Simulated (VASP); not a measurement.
# WSe2 (P6_3/mmc) in VASP: vibrations by perturbation theory with LDA

Aim: the vibrations by perturbation theory of WSe2 with LDA.

Program: VASP 6.6.1. These are calculated values, not measurements. Logs are shortened: lines on timing, memory, paths and dates and some standing lists are left out, and cuts for length are marked.

## 1. The cell of the first run

The structure is hexagonal, space group P6_3/mmc (No. 194). Conventional cell: a = 3.250 Å, b = 3.250 Å, c = 12.821 Å, α = 90.00°, β = 90.00°, γ = 120.00°. Within 3.3 Å of W (site symmetry -6m2) lie 6 Se at 2.51 Å and 6 W at 3.25 Å. Within 3.4 Å of Se (site symmetry 3m) lie 3 W at 2.51 Å and 7 Se at 3.25 to 3.33 Å.

## 2. Vibrations by perturbation theory, LDA

INCAR

```
PREC = Accurate ; ENCUT = 520
EDIFF = 1E-8 ; ISMEAR = 0
SIGMA = 0.01 ; LREAL = False
LASPH = True ; NELM = 100
ALGO = Normal ; ISIF = 2
LWAVE = False ; LCHARG = False
NBANDS = 35 ; IBRION = 8
NSW = 1 ; LEPSILON = True
```

KPOINTS

```
Automatic mesh
0
Gamma
  9 9 2
```

POSCAR

```
WSe2
1.0
    3.2499141198      0.0000000000      0.0000000000
   -1.6249570599      2.8145081878      0.0000000000
    0.0000000000      0.0000000000     12.8207500175
W Se
2 4
Direct
    0.6666666667      0.3333333333      0.7500000000
    0.3333333333      0.6666666667      0.2500000000
    0.3333333333      0.6666666667      0.8800018441
    0.6666666667      0.3333333333      0.3800018441
    0.3333333333      0.6666666667      0.6199981559
    0.6666666667      0.3333333333      0.1199981559
```

Potentials or basis: VASP PAW LDA potentials, release 64 (W_sv, Se).

Run with:

```bash
> cat potpaw_LDA.64/W_sv/POTCAR potpaw_LDA.64/Se/POTCAR > POTCAR
> mpirun -np 1 vasp_std > vasp.out
```

OUTCAR:

```text
PREC = Accurate
   ENCUT = 520
   EDIFF = 1E-8
   ISMEAR = 0
   LREAL = False
   LASPH = True
   NELM = 100
   ISIF = 2
   IBRION = 8
   NSW = 1
   LEPSILON = True

 ion  position               nearest neighbor table
   1  0.667  0.333  0.750-   3 2.51   5 2.51   3 2.51   5 2.51   3 2.51   5 2.51
   2  0.333  0.667  0.250-   4 2.51   6 2.51   4 2.51   6 2.51   4 2.51   6 2.51
   3  0.333  0.667  0.880-   1 2.51   1 2.51   1 2.51
   4  0.667  0.333  0.380-   2 2.51   2 2.51   2 2.51
   5  0.333  0.667  0.620-   1 2.51   1 2.51   1 2.51
   6  0.667  0.333  0.120-   2 2.51   2 2.51   2 2.51

  LATTYP: Found a hexagonal cell.
 ALAT       =     3.2499141198
 C/A-ratio  =     3.9449504033

  Lattice vectors:

 A1 = (   3.2499141198,   0.0000000000,   0.0000000000)
 A2 = (  -1.6249570599,   2.8145081878,   0.0000000000)
 A3 = (   0.0000000000,   0.0000000000,  12.8207500175)

Analysis of symmetry for initial positions (statically):
=====================================================================
 Subroutine PRICEL returns:
 Original cell was already a primitive cell.

 Routine SETGRP: Setting up the symmetry group for a
 hexagonal supercell.

 Subroutine GETGRP returns: Found 24 space group operations
 (whereof 12 operations were pure point group operations)
 out of a pool of 24 trial point group operations.

The static configuration has the point symmetry D_3d.
 The point group associated with its full space group is D_6h.

Analysis of symmetry for dynamics (positions and initial velocities):
=====================================================================
 Subroutine PRICEL returns:
 Original cell was already a primitive cell.

 Routine SETGRP: Setting up the symmetry group for a
 hexagonal supercell.

 Subroutine GETGRP returns: Found 24 space group operations
 (whereof 12 operations were pure point group operations)
 out of a pool of 24 trial point group operations.

The dynamic configuration has the point symmetry D_3d.
 The point group associated with its full space group is D_6h.

 Subroutine INISYM returns: Found 24 space group operations
 (whereof 12 operations are pure point group operations),
 and found     1 'primitive' translations

----------------------------------------------------------------------------------------

                                     Primitive cell

  volume of cell :     117.2702

  direct lattice vectors                    reciprocal lattice vectors
[... 1160 lines left out ...]
  x     0.00000     0.00000     0.00000     0.00000     0.00000     0.00000
  y     0.00000     0.00000     0.00000     0.00000     0.00000     0.00000
  z     0.00000     0.00000     0.00000     0.00000     0.00000     0.00000

 PIEZOELECTRIC TENSOR (including local field effects)  for field in x, y, z        (C/m^2)
          XX          YY          ZZ          XY          YZ          ZX
  --------------------------------------------------------------------------------
  x     0.00000     0.00000     0.00000     0.00000     0.00000     0.00000
  y     0.00000     0.00000     0.00000     0.00000     0.00000     0.00000
  z     0.00000     0.00000     0.00000     0.00000     0.00000     0.00000

 BORN EFFECTIVE CHARGES (including local field effects) (in |e|, cummulative output)
 ---------------------------------------------------------------------------------
 ion    1
    1    -1.38892     0.00000     0.00000
    2     0.00000    -1.38892    -0.00000
    3     0.00000     0.00000    -0.91252
 ion    2
    1    -1.38892     0.00000     0.00000
    2     0.00000    -1.38892    -0.00000
    3     0.00000     0.00000    -0.91252
 ion    3
    1     0.69446     0.00000     0.00000
    2     0.00000     0.69446     0.00000
    3     0.00000    -0.00000     0.45626
 ion    4
    1     0.69446     0.00000     0.00000
    2     0.00000     0.69446     0.00000
    3     0.00000     0.00000     0.45626
 ion    5
    1     0.69446     0.00000     0.00000
    2     0.00000     0.69446     0.00000
    3     0.00000     0.00000     0.45626
 ion    6
    1     0.69446     0.00000     0.00000
    2     0.00000     0.69446     0.00000
    3     0.00000    -0.00000     0.45626

 INTERNAL STRAIN TENSOR FOR ION    6 for displacements in x,y,z  (eV/Angst):
          X           Y           Z          XY          YZ          ZX
  --------------------------------------------------------------------------------
  x     0.00000     0.00000     0.00000     3.89116     0.00000    13.63743
  y     3.89116    -3.89116     0.00000     0.00000    14.55119     0.00000
  z    11.42977    11.42977    29.10200     0.00000     0.00000     0.00000

 SECOND DERIVATIVES (NOT SYMMETRIZED)
 ------------------------------------
               1X          1Y          1Z          2X          2Y          2Z          3X          3Y          3Z          4X          4Y          4Z          5X          5Y          5Z          6X          6Y          6Z
  1X   -19.520143    0.000000    0.000000    0.065746    0.000000    0.000000    9.673804   -0.000000    0.000000    0.053394    0.000000    0.000000    9.673804   -0.000000    0.000000    0.053394    0.000000    0.000000
  1Y     0.000000  -19.520143    0.000000    0.000000    0.065746    0.000000    0.000000    9.673804   -0.000000   -0.000000    0.053394    0.000000    0.000000    9.673804    0.000000   -0.000000    0.053394    0.000000
  1Z     0.000000    0.000000  -30.118065   -0.000000   -0.000000    0.222340   -0.000000    0.000000   15.005686    0.000000   -0.000000   -0.057824    0.000000   -0.000000   15.005686    0.000000    0.000000   -0.057824
  2X     0.065746    0.000000    0.000000  -19.520143    0.000000    0.000000    0.053394    0.000000    0.000000    9.673804   -0.000000    0.000000    0.053394    0.000000    0.000000    9.673804   -0.000000    0.000000
  2Y     0.000000    0.065746    0.000000    0.000000  -19.520143    0.000000   -0.000000    0.053394    0.000000    0.000000    9.673804    0.000000   -0.000000    0.053394    0.000000    0.000000    9.673804   -0.000000
  2Z    -0.000000   -0.000000    0.222340    0.000000    0.000000  -30.118065    0.000000    0.000000   -0.057824    0.000000   -0.000000   15.005686    0.000000   -0.000000   -0.057824   -0.000000    0.000000   15.005686
  3X     9.666713    0.000000    0.000000    0.056252    0.000000    0.000000   -9.419184    0.000000    0.000000   -0.024184    0.000000    0.000000   -0.354532   -0.000000    0.000000    0.074934    0.000000    0.000000
  3Y     0.000000    9.666713    0.000000    0.000000    0.056252    0.000000   -0.000000   -9.419184    0.000000    0.000000   -0.024184    0.000000    0.000000   -0.354532    0.000000    0.000000    0.074934    0.000000
  3Z     0.000000   -0.000000   14.920938    0.000000    0.000000    0.035877   -0.000000   -0.000000  -16.955669    0.000000    0.000000    0.092059    0.000000   -0.000000    1.648604    0.000000    0.000000    0.258191
  4X     0.056252    0.000000    0.000000    9.666713    0.000000   -0.000000   -0.024184    0.000000    0.000000   -9.419184    0.000000    0.000000    0.074934    0.000000   -0.000000   -0.354532    0.000000    0.000000
  4Y     0.000000    0.056252    0.000000    0.000000    9.666713   -0.000000   -0.000000   -0.024184    0.000000    0.000000   -9.419184   -0.000000    0.000000    0.074934   -0.000000    0.000000   -0.354532   -0.000000
  4Z    -0.000000    0.000000    0.035877   -0.000000    0.000000   14.920938   -0.000000   -0.000000    0.092059    0.000000    0.000000  -16.955669   -0.000000   -0.000000    0.258191   -0.000000    0.000000    1.648604
  5X     9.666713    0.000000   -0.000000    0.056252    0.000000    0.000000   -0.354532    0.000000    0.000000    0.074934    0.000000   -0.000000   -9.419184    0.000000    0.000000   -0.024184    0.000000    0.000000
  5Y     0.000000    9.666713   -0.000000    0.000000    0.056252    0.000000    0.000000   -0.354532   -0.000000    0.000000    0.074934   -0.000000    0.000000   -9.419184   -0.000000   -0.000000   -0.024184    0.000000
  5Z    -0.000000    0.000000   14.920938   -0.000000    0.000000    0.035877   -0.000000    0.000000    1.648604   -0.000000   -0.000000    0.258191    0.000000    0.000000  -16.955669   -0.000000   -0.000000    0.092059
  6X     0.056252    0.000000    0.000000    9.666713    0.000000    0.000000    0.074934    0.000000    0.000000   -0.354532   -0.000000    0.000000   -0.024184    0.000000    0.000000   -9.419184    0.000000    0.000000
  6Y     0.000000    0.056252    0.000000    0.000000    9.666713    0.000000    0.000000    0.074934    0.000000    0.000000   -0.354532    0.000000    0.000000   -0.024184    0.000000   -0.000000   -9.419184    0.000000
  6Z     0.000000    0.000000    0.035877    0.000000   -0.000000   14.920938    0.000000    0.000000    0.258191    0.000000   -0.000000    1.648604    0.000000    0.000000    0.092059   -0.000000   -0.000000  -16.955669

 Eigenvectors and eigenvalues of the dynamical matrix
 ----------------------------------------------------

   1 f  =    9.356616 THz    58.789352 2PiTHz  312.103115 cm-1    38.695837 meV
             X         Y         Z           dx          dy          dz
      1.624957  0.938169  9.615563     0.000000    0.000000    0.475864
     -0.000000  1.876339  3.205188    -0.000000   -0.000000   -0.475864
     -0.000000  1.876339 11.282284    -0.000000   -0.000000   -0.369833
      1.624957  0.938169  4.871909     0.000000    0.000000    0.369833
     -0.000000  1.876339  7.948841    -0.000000   -0.000000   -0.369833
      1.624957  0.938169  1.538466     0.000000   -0.000000    0.369833
[... 145 lines left out ...]
  18 f/i=    0.001384 THz     0.008698 2PiTHz    0.046178 cm-1     0.005725 meV
             X         Y         Z           dx          dy          dz
      1.624957  0.938169  9.615563     0.000000   -0.000000   -0.518692
     -0.000000  1.876339  3.205188     0.000000   -0.000000   -0.518692
     -0.000000  1.876339 11.282284     0.000000   -0.000000   -0.339822
      1.624957  0.938169  4.871909     0.000000   -0.000000   -0.339822
     -0.000000  1.876339  7.948841     0.000000   -0.000000   -0.339822
      1.624957  0.938169  1.538466     0.000000   -0.000000   -0.339822

--------------------------------------------------------------------------------------------------------

 MACROSCOPIC STATIC DIELECTRIC TENSOR IONIC CONTRIBUTION
 ------------------------------------------------------
           0.306062    -0.000000     0.000000
          -0.000000     0.306062     0.000000
           0.000000     0.000000     0.085941
 ------------------------------------------------------

 ELASTIC MODULI CONTR FROM IONIC RELAXATION (kBar)
 Direction    XX          YY          ZZ          XY          YZ          ZX
 --------------------------------------------------------------------------------
 XX        -473.8352   -286.8655   -968.4323      0.0000     -0.0000      0.0000
 YY        -286.8655   -473.8352   -968.4323     -0.0000     -0.0000     -0.0000
 ZZ        -968.4323   -968.4323  -2465.7821     -0.0000      0.0000      0.0000
 XY           0.0000     -0.0000     -0.0000    -93.4848      0.0000     -0.0000
 YZ           0.0000      0.0000      0.0000      0.0000  -1262.7152     -0.0000
 ZX           0.0000     -0.0000      0.0000     -0.0000     -0.0000  -1109.1079
 --------------------------------------------------------------------------------

 PIEZOELECTRIC TENSOR IONIC CONTR  for field in x, y, z        (C/m^2)
          XX          YY          ZZ          XY          YZ          ZX
  --------------------------------------------------------------------------------
  x     0.00000    -0.00000    -0.00000     0.00000     0.00000     0.00000
  y     0.00000     0.00000    -0.00000     0.00000    -0.00000     0.00000
  z     0.00000    -0.00000    -0.00000     0.00000    -0.00000     0.00000
```

It took 24 min on 1 thread of AMD EPYC 9R45 (Zen 5), shared host; peak memory 0.78 GiB.

Results:

- Electronic dielectric tensor (diagonal): 15.44, 15.44, 8.18
- Born charges (mean of the diagonal): W -1.23; Se +0.62 e
- Highest phonon frequency at Γ, LO-TO splitting left out: 312 cm⁻¹

Phonon frequencies in cm⁻¹ (negative: imaginary):
```
              q point                                                     frequencies
(0.000, 0.000, 0.000)  0 0 0 25 25 37 176 176 178 178 249 249 250 250 252 254 309 312
```

Electronic dielectric tensor:
```
15.44  0.00  0.00
 0.00 15.44  0.00
 0.00  0.00  8.18
```

Born effective charge tensors (e):
atom 1, W
```
-1.39  0.00  0.00
 0.00 -1.39  0.00
 0.00  0.00 -0.91
```
atom 2, W
```
-1.39  0.00  0.00
 0.00 -1.39  0.00
 0.00  0.00 -0.91
```
atom 3, Se
```
0.69 0.00 0.00
0.00 0.69 0.00
0.00 0.00 0.46
```
atom 4, Se
```
0.69 0.00 0.00
0.00 0.69 0.00
0.00 0.00 0.46
```
atom 5, Se
```
0.69 0.00 0.00
0.00 0.69 0.00
0.00 0.00 0.46
```
atom 6, Se
```
0.69 0.00 0.00
0.00 0.69 0.00
0.00 0.00 0.46
```

Caveat: spin-orbit coupling is left out, which moves the levels of the heavy elements.
